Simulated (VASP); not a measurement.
Co3Mo, 4 atoms in the cell. The structure is cubic, space group Pm-3m (No. 221). Conventional cell: a = 3.698 Å, b = 3.698 Å, c = 3.698 Å, α = 90.00°, β = 90.00°, γ = 90.00°. Within 3.4 Å of Co (site symmetry 4/mmm) lie 8 Co at 2.61 Å and 4 Mo at 2.61 Å. Mo (site symmetry m-3m) has 12 Co at 2.61 Å within 3.4 Å. 

| Property | Result |
| --- | --- |
| Program | VASP 6.6.1 |
| Task | single point |
| Functional | r2SCAN |
| Potentials or basis | VASP PAW PBE potentials, release 64 (Co, Mo_sv) |
| Cutoff | 660 eV |
| k mesh | 9 × 9 × 9 |
| Occupations | fermi-dirac, width 0.1 eV |
| Spin | no spin polarisation |
| Dipole correction | no |
| Further INCAR settings | ALGO = Normal; EDIFF = 1e-06; NBANDS = 28 |

Potentials or basis: VASP PAW PBE potentials, release 64 (Co, Mo_sv).

The run is started by

```sh
$ cat potpaw_PBE.64/Co/POTCAR potpaw_PBE.64/Mo_sv/POTCAR > POTCAR
$ cp INCAR.step1 INCAR
$ mpirun -np 1 vasp_std > vasp.out
$ cp INCAR.step2 INCAR
$ mpirun -np 1 vasp_std > vasp.out
```

Hardware: 1 thread of Intel(R) Xeon(R) Processor (Emerald Rapids), on a shared host.

**Question.** How long does it take, and how much memory?

**Answer.** Run time: 3.2 min on 1 thread of Intel(R) Xeon(R) Processor (Emerald Rapids), with other jobs on the host, peak memory 0.22 GiB. Counts: k points 35.
